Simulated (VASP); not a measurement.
# InGaN2 (P3m1) in VASP: further runs, part 2 of 2

VASP 6.6.1.

## 4. Single point, PBEsol

This run uses another cell than the first one, of 13.39 Å³/atom.

File INCAR:

```
ALGO = Normal ; EDIFF = 1E-6
ENCUT = 600 ; GGA = PS
GGA_COMPAT = F ; ISIF = 2
ISMEAR = 0 ; LASPH = T
LCHARG = T ; LELF = T
LREAL = F ; LVHAR = T
LWAVE = F ; NBANDS = 26
NELM = 120 ; PREC = Accurate
SIGMA = 0.03
```

File KPOINTS:

```
k-points
0
Gamma
  12 12 6
```

File POSCAR:

```
InGaN2
1.0
    3.3535558108      0.0000000000      0.0000000000
   -1.6767779054      2.9042645252      0.0000000000
    0.0000000000      0.0000000000      5.4997131245
In Ga N
1 1 2
Direct
    0.0000000000      0.0000000000      0.9971100055
    0.6666666667      0.3333333333      0.4959163612
    0.6666666667      0.3333333333      0.1460088817
    0.0000000000      0.0000000000      0.6025637517
```

Potentials or basis: VASP PAW PBE potentials, release 64 (In_d, Ga_d, N).

On the command line:

```console
cat potpaw_PBE.64/In_d/POTCAR potpaw_PBE.64/Ga_d/POTCAR potpaw_PBE.64/N/POTCAR > POTCAR
mpirun -np 1 vasp_std > vasp.out
```

OUTCAR:

```text
EDIFF = 1E-6
   ENCUT = 600
   GGA = PS
   ISIF = 2
   ISMEAR = 0
   LASPH = T
   LREAL = F
   NELM = 120
   PREC = Accurate

 ion  position               nearest neighbor table
   1  0.000  0.000  0.997-   3 2.10   3 2.10   3 2.10   4 2.17   2 3.36   2 3.36   2 3.36   2 3.37
                             2 3.37   2 3.37
   2  0.667  0.333  0.496-   3 1.92   4 2.02   4 2.02   4 2.02   1 3.36   1 3.36   1 3.36   1 3.37
                             1 3.37   1 3.37
   3  0.667  0.333  0.146-   2 1.92   1 2.10   1 2.10   1 2.10
   4  0.000  0.000  0.603-   2 2.02   2 2.02   2 2.02   1 2.17

  LATTYP: Found a hexagonal cell.
 ALAT       =     3.3535558108
 C/A-ratio  =     1.6399646926

  Lattice vectors:

 A1 = (   3.3535558108,   0.0000000000,   0.0000000000)
 A2 = (  -1.6767779054,   2.9042645252,   0.0000000000)
 A3 = (   0.0000000000,   0.0000000000,   5.4997131245)

Analysis of symmetry for initial positions (statically):
=====================================================================
[... 173 lines left out ...]
  free energy    TOTEN  =       -24.40830299 eV

  energy without entropy =      -24.40830299  energy(sigma->0) =      -24.40830299

 E-fermi :   6.2631     XC(G=0): -11.3948

 val. band max:        6.0793156923   @ k =   0.0000   0.0000   0.0000
 cond. band min:       6.3817944820   @ k =   0.0000   0.0000   0.0000
 fundamental gap:      0.3024787897
 Fermi energy:         6.2630616366

 k-point     1 :       0.0000    0.0000    0.0000
  band No.  band energies     occupation
      1      -9.3072      2.00000
      2      -8.9340      2.00000
      3      -7.5750      2.00000
      4      -7.5750      2.00000
      5      -7.5290      2.00000
      6      -7.4135      2.00000
[... 685 lines left out ...]
     25      16.1304      0.00000
     26      17.0517      0.00000

 [... further k-points ...]

------------------------ aborting loop because EDIFF is reached ----------------------------------------

  FORCE on cell =-STRESS in cart. coord.  units (eV):
  Direction    XX          YY          ZZ          XY          YZ          ZX
  --------------------------------------------------------------------------------------
  -------------------------------------------------------------------------------------
  Total       -0.0106338     -0.0106338     -0.0403149      0.0000000     -0.0000000      0.0000000
  in kB       -0.3180647     -0.3180647     -1.2058525      0.0000000     -0.0000000      0.0000000
  external PRESSURE =      -0.6139939 kB  Pullay stress =       0.0000000 kB

 VOLUME and BASIS-vectors are now :
 -----------------------------------------------------------------------------
  energy-cutoff  :      600.00
  volume of cell :       53.57
      direct lattice vectors                 reciprocal lattice vectors
     3.353555811  0.000000000  0.000000000     0.298190952  0.172160626  0.000000000
    -1.676777905  2.904264525  0.000000000     0.000000000  0.344321253  0.000000000
     0.000000000  0.000000000  5.499713125     0.000000000  0.000000000  0.181827666

 POSITION                                       TOTAL-FORCE (eV/Angst)
 -----------------------------------------------------------------------------------
      0.00000      0.00000      5.48382         0.000000     -0.000000      0.005447
      1.67678      0.96809      2.72740        -0.000000     -0.000000     -0.027078
      1.67678      0.96809      0.80301         0.000000     -0.000000      0.030832
      0.00000      0.00000      3.31393         0.000000      0.000000     -0.009201
 -----------------------------------------------------------------------------------
    total drift:                                0.000001     -0.000001     -0.000090

  FREE ENERGIE OF THE ION-ELECTRON SYSTEM (eV)
  ---------------------------------------------------
  free  energy   TOTEN  =       -24.4083029949 eV

  energy  without entropy=      -24.4083029949  energy(sigma->0) =      -24.40830299
```

OSZICAR:

```text
N       E                     dE             d eps       ncg     rms          rms(c)
DAV:   1     0.340239608064E+03    0.34024E+03   -0.18778E+04  5392   0.242E+03
DAV:   2     0.193620123795E+02   -0.32088E+03   -0.30488E+03  5584   0.512E+02
DAV:   3    -0.261623439604E+02   -0.45524E+02   -0.44508E+02  6056   0.171E+02
DAV:   4    -0.282568369508E+02   -0.20945E+01   -0.20797E+01  6560   0.378E+01
DAV:   5    -0.283230112423E+02   -0.66174E-01   -0.66103E-01  7152   0.650E+00    0.125E+01
DAV:   6    -0.244024308342E+02    0.39206E+01   -0.10704E+01  8996   0.509E+01    0.654E+00
DAV:   7    -0.244576731741E+02   -0.55242E-01   -0.14065E+00  5534   0.935E+00    0.291E+00
DAV:   8    -0.244194587384E+02    0.38214E-01   -0.10841E-01  8060   0.370E+00    0.111E+00
DAV:   9    -0.244081319811E+02    0.11327E-01   -0.18520E-02  8372   0.224E+00    0.210E-01
DAV:  10    -0.244081607928E+02   -0.28812E-04   -0.20486E-03  6188   0.408E-01    0.137E-01
DAV:  11    -0.244083391699E+02   -0.17838E-03   -0.79199E-04  8232   0.278E-01    0.577E-02
DAV:  12    -0.244082996614E+02    0.39508E-04   -0.16938E-04  8384   0.179E-01    0.182E-02
DAV:  13    -0.244083030485E+02   -0.33871E-05   -0.32331E-05  5542   0.416E-02    0.721E-03
DAV:  14    -0.244083029949E+02    0.53555E-07   -0.15530E-06  4184   0.128E-02
   1 F= -.24408303E+02 E0= -.24408303E+02  d E =-.308530E-11
```

It took 2.4 min on 1 thread of Intel Xeon 8259CL, shared host; peak memory 0.31 GiB.

What came out:

```
Free energy            : -24.4083 eV
Pressure               : -0.1 GPa
Largest force          : 0.031 eV/Å
Band gap on the k mesh : 0.30 eV
```

Forces on the atoms (eV/Å):
```
In   0.000  0.000  0.005
Ga   0.000  0.000 -0.027
N    0.000  0.000  0.031
N    0.000  0.000 -0.009
```

Caveat: semilocal functionals underestimate gaps, and a narrow one can read as zero; the PAW data sets were made with another functional, which shifts forces and pressure a little; spin-orbit coupling is left out, which moves the levels of the heavy elements.

## 5. Relaxation of cell and atoms, PBEsol

File INCAR:

```
PREC = Accurate ; ENCUT = 600
EDIFF = 1E-7 ; ISMEAR = 0
SIGMA = 0.01 ; LREAL = False
LASPH = True ; NELM = 120
ALGO = Normal ; ISIF = 3
LWAVE = False ; LCHARG = False
GGA = PS ; IBRION = 2
NSW = 100 ; EDIFFG = -0.005
GGA_COMPAT = False ; NELMIN = 4
```

File KPOINTS:

```
Automatic mesh
0
Gamma
  12 12 6
```

File POSCAR:

```
InGaN2
1.0
    3.3992882054      0.0000000000      0.0000000000
   -1.6996441027      2.9438699407      0.0000000000
    0.0000000000      0.0000000000      5.5516130000
In Ga N
1 1 2
Direct
    0.0000000000      0.0000000000      0.9984020000
    0.6666666700      0.3333333300      0.4953560000
    0.6666666700      0.3333333300      0.1456170000
    0.0000000000      0.0000000000      0.6022240000
```

On the command line:

```console
cat potpaw_PBE.64/In_d/POTCAR potpaw_PBE.64/Ga_d/POTCAR potpaw_PBE.64/N/POTCAR > POTCAR
mpirun -np 1 vasp_std > vasp.out
```

Wall time 14 min (1 thread of Intel Xeon 8259CL, shared host); peak memory 0.32 GiB.

Results (log left out):

| Property | Result |
| --- | --- |
| Free energy | -24.4110 eV |
| Relaxed volume | 13.39 Å³/atom |
| Relaxed cell | a = 3.353 Å, b = 3.353 Å, c = 5.499 Å, α = 90.00°, β = 90.00°, γ = 120.00° |
| Space group after relaxing (to 0.1 Å) | P3m1 (No. 156) |
| Energy gained by relaxing | 8.4 meV/atom |
| Ionic steps | 11 |
| Pressure after relaxing | 0.0 GPa |
| Band gap on the k mesh | 0.31 eV |

The path:
| step | energy change (eV) | largest force (eV/Å) | pressure (GPa) | volume (Å³) |
| --- | --- | --- | --- | --- |
| 1 | 0.0000 | 0.0395 | -5.21 | 55.56 |
| 2 | -0.0083 | 0.2374 | 5.09 | 52.00 |
| 3 | -0.0330 | 0.1171 | -0.03 | 53.60 |
| 4 | -0.0330 | 0.1200 | 0.08 | 53.57 |
| 5 | -0.0336 | 0.0448 | 0.11 | 53.53 |
| 6 | -0.0336 | 0.0453 | 0.10 | 53.52 |
| 7 | -0.0337 | 0.0108 | -0.09 | 53.58 |
| 8 | -0.0337 | 0.0112 | -0.09 | 53.58 |
| 9 | -0.0338 | 0.0075 | 0.01 | 53.55 |
| 10 | -0.0338 | 0.0079 | 0.01 | 53.55 |
| 11 | -0.0338 | 0.0019 | 0.00 | 53.55 |

Final structure:
```
In Ga N
1.0
     3.35314    0.00000    0.00000
    -1.67657    2.90391    0.00000
     0.00000    0.00000    5.49932
In Ga N
1 1 2
Direct
  0.00000 0.00000 0.99713
  0.66667 0.33333 0.49577
  0.66667 0.33333 0.14623
  0.00000 0.00000 0.60247
```

Levels at points of the mesh, in eV from the valence-band top:
```
           k point  band 15  band 16  band 17  band 18  band 19  band 20  band 21  band 22
(0.00, 0.00, 0.00)    -1.24    -0.34     0.00     0.00     0.31     3.27     7.42     9.00
(0.50, 0.00, 0.00)    -3.98    -2.73    -2.20    -0.92     3.94     4.86     5.01     7.49
(0.00, 0.00, 0.50)    -1.01    -1.01    -0.26    -0.26     2.55     3.18     6.48     8.51
(0.50, 0.00, 0.50)    -2.25    -2.22    -1.68    -1.52     3.23     3.72     6.27     7.87
```

Caveat: semilocal functionals underestimate gaps, and a narrow one can read as zero; the PAW data sets were made with another functional, which shifts forces and pressure a little; spin-orbit coupling is left out, which moves the levels of the heavy elements.

## 6. The runs side by side

```csv
task,cell,k mesh,smearing,gap on the mesh (eV),pressure (GPa),largest force (eV/Å)
single point,"a = 3.399, b = 3.399, c = 5.552 Å, angles 90.0, 90.0, 120.0°, 4 atoms, atomic positions A",6 × 6 × 4,gaussian 0.1 eV,0.18,-5.3,0.04
single point,"a = 3.354, b = 3.354, c = 5.500 Å, angles 90.0, 90.0, 120.0°, 4 atoms, atomic positions B",12 × 12 × 6,gaussian 0.01 eV,0.30,-0.1,0.03
single point,"a = 3.354, b = 3.354, c = 5.500 Å, angles 90.0, 90.0, 120.0°, 4 atoms, atomic positions B",12 × 12 × 6,gaussian 0.03 eV,0.30,-0.1,0.03
relaxation of cell and atoms,"relaxed from a = 3.399, b = 3.399, c = 5.552 Å, angles 90.0, 90.0, 120.0°, 4 atoms, atomic positions A",12 × 12 × 6,gaussian 0.01 eV,0.31,0.0,-
```

Alike in all rows: level PBEsol; potentials or basis VASP PAW PBE potentials, release 64 (In_d, Ga_d, N); no spin polarisation; cutoff (eV) 600.

Caveats: semilocal functionals underestimate gaps, and a narrow one can read as zero; the PAW data sets were made with another functional, which shifts forces and pressure a little; spin-orbit coupling is left out, which moves the levels of the heavy elements; the cell stands under tension (at least some runs).

Total energies depend on the potentials used, so only differences within one code and one set of settings carry meaning.
